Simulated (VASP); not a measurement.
Write the native input for VASP 6.6.1 that does the following.

- Task: single point
- Functional: r2SCAN
- Potentials or basis: VASP PAW PBE potentials, release 64 (Be, Fe, In_d)
- Cutoff: 520 eV
- k mesh: 8 × 8 × 8
- Occupations: gaussian, width 0.0324 eV
- Spin: no spin polarisation
- Dipole correction: no
- Further INCAR settings: ALGO = Normal; EDIFF = 1e-06; NBANDS = 32

The system is BeIn3Fe.

```xyz
5
Lattice="0.0000 4.3916 0.0000 4.3916 0.0000 0.0000 2.1958 2.1958 -5.0155" Properties=species:S:1:pos:R:3 pbc="T T T"
Be    0.0000    0.0000    0.0000
Fe    4.3916    4.3916   -3.3744
In    2.1958    2.1958   -0.6714
In    2.1958    4.3916   -2.4390
In    4.3916    2.1958   -2.4390
```

These files were run (other wordings do the same):

POSCAR

```
BeIn3Fe
1.0
    0.0000000000      4.3915940000      0.0000000000
    4.3915940000      0.0000000000      0.0000000000
    2.1957970000      2.1957970000     -5.0155300000
Be Fe In
1 1 3
Direct
    0.0000000000      0.0000000000      0.0000000000
    0.6636000000      0.6636000000      0.6728000000
    0.4330700000      0.4330700000      0.1338600000
    0.7568600000      0.2568600000      0.4862800000
    0.2568600000      0.7568600000      0.4862800000
```

INCAR.step1

```
ALGO = Normal
EDIFF = 1E-4
ENCUT = 520
GGA = PE
ISMEAR = 0
LASPH = True
LCHARG = False
LREAL = False
LWAVE = True
NBANDS = 32
NELM = 80
PREC = Accurate
SIGMA = 0.0324
```

INCAR.step2

```
ALGO = Normal
EDIFF = 1E-6
ENCUT = 520
ISIF = 2
ISMEAR = 0
ISTART = 1
LASPH = True
LCHARG = False
LMIXTAU = True
LREAL = False
LWAVE = False
METAGGA = R2SCAN
NBANDS = 32
NELM = 80
PREC = Accurate
SIGMA = 0.0324
```

KPOINTS

```
k-points
0
Gamma
  8 8 8
```

Potentials or basis: VASP PAW PBE potentials, release 64 (Be, Fe, In_d).

Command:

```console
$ cat potpaw_PBE.64/Be/POTCAR potpaw_PBE.64/Fe/POTCAR potpaw_PBE.64/In_d/POTCAR > POTCAR
$ cp INCAR.step1 INCAR
$ mpirun -np 1 vasp_std > vasp.out
$ cp INCAR.step2 INCAR
$ mpirun -np 1 vasp_std > vasp.out
```

It gave:

- Pressure: 12.9 GPa
- Largest force: 0.851 eV/Å
- Band gap on the k mesh: zero (an odd number of electrons rules out a gap without spin polarisation)

Caveat: the cell stands under pressure; the PAW data sets were made with another functional, which shifts forces and pressure a little; spin-orbit coupling is left out, which moves the levels of the heavy elements; the run has no spin polarisation.

Wall time 6.5 min on 1 thread of Intel(R) Xeon(R) Platinum 8488C (Sapphire Rapids) (shared host), peak memory 0.37 GiB.
